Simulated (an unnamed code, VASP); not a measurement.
One calculation of CoO, two programs

The input INCAR:

```
ALGO = Normal ; EDIFF = 1E-6
ENCUT = 1340 ; GGA = PE
GGA_COMPAT = F ; ISIF = 2
ISMEAR = -1 ; ISPIN = 2
LASPH = T ; LCHARG = F
LMAXMIX = 4 ; LORBIT = 11
LREAL = F ; LWAVE = F
MAGMOM = 2 0 ; NBANDS = 22
NELM = 200 ; PREC = Accurate
SIGMA = 0.05
```

Contents of KPOINTS:

```
k-points
0
Gamma
  11 11 11
```

File POSCAR:

```
CoO
1.0
    0.0000000000      2.1733064236      2.1733064236
    2.1733064236      0.0000000000      2.1733064236
    2.1733064236      2.1733064236      0.0000000000
Co O
1 1
Direct
    0.0000000000      0.0000000000      0.0000000000
    0.5000000000      0.5000000000      0.5000000000
```

File input.yaml:

```yaml
crystal:
  lattice:
    - [0.0, 2.1733064236, 2.1733064236]
    - [2.1733064236, 0.0, 2.1733064236]
    - [2.1733064236, 2.1733064236, 0.0]
  atoms:
    - { symbol: Co, position: [0.0, 0.0, 0.0], spin: 2.0 }
    - { symbol: O, position: [0.5, 0.5, 0.5] }
hamiltonian:
  xc: pbe
  pseudopotentials: { kind: paw }
magnetization:
  spin_polarized: true
kpoints:
  mp_grid: { grid: [11, 11, 11] }
scf:
  occupations: { method: fermi_dirac, width: 0.05 }
output:
  forces: true
  stress: true
  eigenvalues: true
```

Alike in both runs: task single point; functional PBE; k mesh 11 × 11 × 11; occupations fermi-dirac, width 0.05 eV; collinear spin.

|  | VASP | unnamed code |
| --- | --- | --- |
| version | VASP 6.6.1 | unnamed code |
| potentials or method | VASP PAW PBE potentials, release 64 (Co_sv, O_h) | unnamed-code PAW |
| plane-wave cutoff (eV) | 1340 | 420 |
| valence electrons in the cell | 23 | 23 |

VASP gave:

* gap on the k mesh at the Fermi level (eV): none
* pressure (GPa): -11.0
* net moment per atom (μB): 1.49
* size of the moment on the site where the two differ most (μB): 0.24

What did the unnamed code give for the same quantities?

gap on the k mesh at the Fermi level (eV): none; pressure (GPa): -10.6; net moment per atom (μB): 1.50; size of the moment on the site where the two differ most (μB): 0.33.

Site moments also hang on the region over which each program counts them. A gap of «none» marks a metal or a gap that the smearing closes.

Run times:

|  | VASP | unnamed code |
| --- | --- | --- |
| wall time | not given | 11 s |
| run on | 1 core | 1 thread |
| processor | AMD EPYC 7R13 (Zen 3) | Intel Xeon at 2.3 GHz |
| launch command | `mpirun -np 1 vasp_std > vasp.out` | `dft run input.yaml --threads 1 --pin off --max-ram 3584MiB --backend cpu --events-out ev --progress --plain --runs-dir out` |

Each time is that of a single run on a shared host, so it is rough. A time includes anything else that the run computed. The unnamed code was a development build. These times show the scale of the cost.
